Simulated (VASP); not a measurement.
# LaNiI (P4/mmm) in VASP: further runs, part 3 of 3

VASP 6.6.1.

## 5. Single point, PBE

This run uses another cell than the first one, of 28.32 Å³/atom.

Contents of INCAR:

```
  PREC = Accurate
  ENCUT = 520
  EDIFF = 1E-6
  ISMEAR = 0
  SIGMA = 0.1
  LREAL = False
  LASPH = True
  NELM = 80
  ALGO = Fast
  ISIF = 2
  LWAVE = False
  LCHARG = False
  GGA = PE
  NBANDS = 21
```

Contents of KPOINTS:

```
Automatic mesh
0
Gamma
  12 12 10
```

Contents of POSCAR:

```
LaNiI
1.0
    3.9704302219      0.0000000000      0.0000000000
    0.0000000000      3.9704302219      0.0000000000
    0.0000000000      0.0000000000      5.3898838360
La Ni I
1 1 1
Direct
    0.0000000000      0.0000000000      0.0000000000
    0.5000000000      0.5000000000      0.0000000000
    0.5000000000      0.5000000000      0.5000000000
```

The run is started by

```sh
> cat potpaw_PBE.64/La/POTCAR potpaw_PBE.64/Ni/POTCAR potpaw_PBE.64/I/POTCAR > POTCAR
> mpirun -np 1 vasp_std > vasp.out
```

Wall time 14 min (1 thread of Oxide Virtual Turin-like, shared host); peak memory 0.48 GiB.

The run converged. Its results:

```yaml
Free_energy: -13.1709 eV
Pressure: 0.0 GPa
Band_gap_on_the_k_mesh: zero (bands 14 and 15 overlap by 2.13 eV)
```

Stress tensor (GPa, compression positive):
```
 0.06  0.00  0.00
 0.00  0.06  0.00
 0.00  0.00 -0.02
```

Levels at points of the mesh, in eV from the Fermi level:
```tsv
k point	band 12	band 13	band 14	band 15	band 16	band 17
(0.00, 0.00, 0.00)	-2.13	-2.13	-1.65	1.51	1.51	1.52
(0.50, 0.00, 0.00)	-1.90	-1.77	-1.04	-0.40	1.64	1.72
(0.50, 0.50, 0.00)	-2.28	-1.85	-1.50	0.05	1.48	1.48
(0.00, 0.00, 0.50)	-1.38	-1.38	1.26	1.32	1.38	1.46
(0.50, 0.00, 0.50)	-1.76	-1.53	-1.29	0.17	0.28	1.52
(0.50, 0.50, 0.50)	-1.75	-1.75	1.45	1.47	1.48	1.66
```

Caveat: spin-orbit coupling is left out, which moves the levels of the heavy elements; the run has no spin polarisation.

## 6. Relaxation of cell and atoms, PBE, collinear spin, ferromagnetic start

This run uses another cell than the first one, of 30.30 Å³/atom.

Contents of INCAR:

```
SYSTEM = LaNiI
PREC = Accurate ; ENCUT = 600
EDIFF = 1E-6 ; ISMEAR = 0
SIGMA = 0.1 ; LREAL = .False.
LASPH = .True. ; NELM = 150
ALGO = Fast ; ISIF = 3
LWAVE = .False. ; LCHARG = .False.
ISPIN = 2 ; MAGMOM = 0 2 0
LORBIT = 11 ; LMAXMIX = 6
GGA = PE ; IBRION = 2
NSW = 90 ; EDIFFG = -0.04
```

Contents of KPOINTS:

```
Automatic mesh
0
Gamma
  4 4 4
  0 0 0
```

Contents of POSCAR:

```
LaNiI
1.0
    4.3852507200      0.0000000000      0.0000000000
    0.0000000000      4.3852507200      0.0000000000
    0.0000000000      0.0000000000      4.7266068100
La Ni I
1 1 1
Direct
    0.0000000000      0.0000000000      0.0000000000
    0.5000000000      0.5000000000      0.0000000000
    0.5000000000      0.5000000000      0.5000000000
```

Potentials or basis: VASP PAW PBE potentials, release 64 (La, Ni, I).

The run is started by

```sh
> cat potpaw_PBE.64/La/POTCAR potpaw_PBE.64/Ni/POTCAR potpaw_PBE.64/I/POTCAR > POTCAR
> mpirun -np 1 vasp_std > vasp.out
```

It took 20 min on 1 thread of Oxide Virtual Turin-like, shared host; peak memory 0.3 GiB.

Results (log left out):

```yaml
Free_energy: -13.0767 eV
Relaxed_volume: 28.83 Å³/atom
Relaxed_cell: a = 3.978 Å, b = 3.978 Å, c = 5.464 Å, α = 90.00°, β = 90.00°, γ = 90.00°
Space_group_after_relaxing_to_0.1_Å: P4/mmm (No. 123)
Energy_gained_by_relaxing: 219.7 meV/atom
Ionic_steps: 6
Pressure_after_relaxing: -0.1 GPa
Band_gap_on_the_k_mesh: zero (filled and empty bands overlap)
Net_moment: 0.00 μB per cell
Valence_electrons_inside_the_program's_atomic_spheres: La 8.59; Ni 9.31; I 4.27
```

Stress tensor (GPa, compression positive):
```
-0.19  0.00  0.00
 0.00 -0.19  0.00
 0.00  0.00  0.09
```

Step by step:
```
step  energy change (eV)  largest force (eV/Å)  pressure (GPa)  volume (Å³)
   1              0.0000                0.0000           -1.60        90.89
   2             -0.4790                0.0000           -0.88        86.53
   3             -0.6232                0.0000            2.70        81.75
   4             -0.6319                0.0000            1.73        82.78
   5             -0.6320                0.0000            1.75        82.49
   6             -0.6590                0.0000           -0.10        86.49
```

Final structure:
```cif
data_structure
_symmetry_space_group_name_H-M 'P 1'
_symmetry_Int_Tables_number 1
_cell_length_a 3.9785
_cell_length_b 3.9785
_cell_length_c 5.4643
_cell_angle_alpha 90.000
_cell_angle_beta 90.000
_cell_angle_gamma 90.000
_cell_volume 86.49
loop_
_atom_site_label
_atom_site_type_symbol
_atom_site_fract_x
_atom_site_fract_y
_atom_site_fract_z
_atom_site_occupancy
La1 La 0.00000 0.00000 0.00000 1
Ni1 Ni 0.50000 0.50000 0.00000 1
I1 I 0.50000 0.50000 0.50000 1
```

Levels at points of the mesh, in eV from the Fermi level:
Spin up:
```csv
k point,band 12,band 13,band 14,band 15,band 16,band 17
"(0.00, 0.00, 0.00)",-2.02,-2.02,-1.54,0.52,1.19,1.48
"(0.50, 0.00, 0.00)",-1.88,-1.66,-1.06,-0.43,1.01,1.62
"(0.50, 0.50, 0.00)",-2.26,-1.84,-1.40,0.21,1.22,1.23
"(0.00, 0.00, 0.50)",-1.30,-1.30,1.25,1.35,1.38,1.43
"(0.50, 0.00, 0.50)",-1.69,-1.47,-1.22,0.15,0.28,1.48
"(0.50, 0.50, 0.50)",-1.68,-1.68,1.44,1.47,1.47,1.58
```
Spin down:
| k point | band 11 | band 12 | band 13 | band 14 | band 15 | band 16 | band 17 | band 18 |
| --- | --- | --- | --- | --- | --- | --- | --- | --- |
| (0.00, 0.00, 0.00) | -2.75 | -2.02 | -2.02 | -1.54 | 0.52 | 1.19 | 1.48 | 1.48 |
| (0.50, 0.00, 0.00) | -1.93 | -1.88 | -1.66 | -1.06 | -0.43 | 1.01 | 1.63 | 1.68 |
| (0.50, 0.50, 0.00) | -2.56 | -2.26 | -1.84 | -1.40 | 0.21 | 1.22 | 1.44 | 1.45 |
| (0.00, 0.00, 0.50) | -2.74 | -1.30 | -1.30 | 0.84 | 1.26 | 1.35 | 1.38 | 1.43 |
| (0.50, 0.00, 0.50) | -1.75 | -1.69 | -1.47 | -1.22 | 0.15 | 0.28 | 1.48 | 1.63 |
| (0.50, 0.50, 0.50) | -1.84 | -1.68 | -1.68 | 1.44 | 1.47 | 1.47 | 1.58 | 1.68 |

Caveat: the moments typed at the start vanished in this run; a cell axis changed by over 15 % at a fixed basis, so the end point is rough; spin-orbit coupling is left out, which moves the levels of the heavy elements.

## 7. Overview

| spin | cell | k mesh | further INCAR settings | gap on the mesh (eV) | pressure (GPa) |
| --- | --- | --- | --- | --- | --- |
| collinear, ferromagnetic start | a = 4.385, b = 4.385, c = 4.727 Å, 3 atoms | 4 × 4 × 4 | ALGO = Fast; EDIFF = 1e-06; NBANDS = 25 | none | -1.5 |
| off | a = 3.974, b = 3.974, c = 5.387 Å, 3 atoms | 12 × 12 × 8 | ALGO = Fast; EDIFF = 1e-06; NBANDS = 21 | none | -0.4 |
| off | a = 3.970, b = 3.970, c = 5.390 Å, 3 atoms | 12 × 12 × 10 | ALGO = Fast; EDIFF = 1e-06; NBANDS = 21 | none | 0.0 |

Alike in all rows: task single point; level PBE; potentials or basis VASP PAW PBE potentials, release 64 (La, Ni, I); cutoff (eV) 520; smearing gaussian 0.1 eV.

Caveats: spin-orbit coupling is left out, which moves the levels of the heavy elements; the stress differs along the axes, from -6 to 8 GPa (at least some runs).

Absolute energies hang on the potentials; compare differences alone.
